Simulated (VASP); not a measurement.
Write the native input for VASP 6.6.1 that does the following.

* Task: single point
* Functional: r2SCAN
* Potentials or basis: VASP PAW PBE potentials, release 64 (Cd, S)
* Cutoff: 550 eV
* k mesh: 8 × 8 × 8
* Occupations: gaussian, width 0.02 eV
* Spin: no spin polarisation
* Dipole correction: no
* Further INCAR settings: ALGO = Normal; EDIFF = 1e-06; NBANDS = 16

The system is CdS.

```
Cd S
1.0
     0.00000    2.79250    2.79250
     2.79250    0.00000    2.79250
     2.79250    2.79250    0.00000
Cd S
1 1
Direct
  0.00000 0.00000 0.00000
  0.25000 0.25000 0.25000
```

The input as run:

POSCAR

```
CdS
1.0
    0.0000000000      2.7925000000      2.7925000000
    2.7925000000      0.0000000000      2.7925000000
    2.7925000000      2.7925000000      0.0000000000
Cd S
1 1
Direct
    0.0000000000      0.0000000000      0.0000000000
    0.2500000000      0.2500000000      0.2500000000
```

INCAR.step1

```
  PREC = Accurate
  ENCUT = 550
  ISMEAR = 0
  SIGMA = 0.02
  LREAL = F
  LASPH = T
  NELM = 120
  NBANDS = 16
  GGA = PE
  ALGO = Normal
  EDIFF = 1E-5
  LWAVE = T
  LCHARG = F
  GGA_COMPAT = F
```

INCAR.step2

```
  PREC = Accurate
  ENCUT = 550
  EDIFF = 1E-6
  ISMEAR = 0
  SIGMA = 0.02
  LREAL = F
  LASPH = T
  NELM = 120
  ALGO = Normal
  ISIF = 2
  LWAVE = F
  LCHARG = T
  METAGGA = R2SCAN
  LMIXTAU = T
  LELF = T
  LVHAR = T
  NBANDS = 16
  ISTART = 1
  GGA_COMPAT = F
```

KPOINTS

```
regular mesh
0
Gamma
  8 8 8
```

Potentials or basis: VASP PAW PBE potentials, release 64 (Cd, S).

Launch:

```bash
$ cat potpaw_PBE.64/Cd/POTCAR potpaw_PBE.64/S/POTCAR > POTCAR
$ cp INCAR.step1 INCAR
$ mpirun -np 1 vasp_std > vasp.out
$ cp INCAR.step2 INCAR
$ mpirun -np 1 vasp_std > vasp.out
```

It gave:

| Property | Result |
| --- | --- |
| Pressure | 13.7 GPa |
| Band gap on the k mesh | 1.88 eV |

Caveat: the cell stands under pressure; the PAW data sets were made with another functional, which shifts forces and pressure a little.

Wall time 75 s on 1 thread of Intel Xeon 8481C, with other jobs on the host, peak memory 0.18 GiB.
